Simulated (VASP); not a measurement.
A run of VASP 6.6.1:

INCAR

```
SYSTEM = Cd2FeGe2
  ALGO = Normal
  EDIFF = 1E-6
  ENCUT = 600
  GGA = PS
  GGA_COMPAT = .False.
  ISIF = 2
  ISMEAR = -1
  LASPH = .True.
  LCHARG = .False.
  LREAL = .False.
  LWAVE = .False.
  NBANDS = 38
  NELM = 120
  PREC = Accurate
  SIGMA = 0.1
```

File KPOINTS:

```
k-points
0
Gamma
  5 5 5
  0 0 0
```

POSCAR

```
Cd2FeGe2
1.0
    0.0000000000      4.2554710000      0.0000000000
    4.2554710000      0.0000000000      0.0000000000
    2.1277350000      2.1277350000     -5.4266580000
Fe Ge Cd
1 2 2
Direct
    0.0000000000      0.0000000000      0.0000000000
    0.3910000000      0.3910000000      0.2180000000
    0.6090000000      0.6090000000      0.7820000000
    0.7500000000      0.2500000000      0.5000000000
    0.2500000000      0.7500000000      0.5000000000
```

Potentials or basis: VASP PAW PBE potentials, release 64 (Fe, Ge_d, Cd).

Launch:

```console
$ cat potpaw_PBE.64/Fe/POTCAR potpaw_PBE.64/Ge_d/POTCAR potpaw_PBE.64/Cd/POTCAR > POTCAR
$ mpirun -np 1 vasp_std > vasp.out
```

Hardware: 1 thread of Intel Xeon 8481C (shared host).

**Question.** Estimate the wall time of this run.

**Answer.** Wall time 2.1 min on 1 thread of Intel Xeon 8481C, on a shared host, peak memory 0.29 GiB. Counts: scf iterations 18, k points 18.
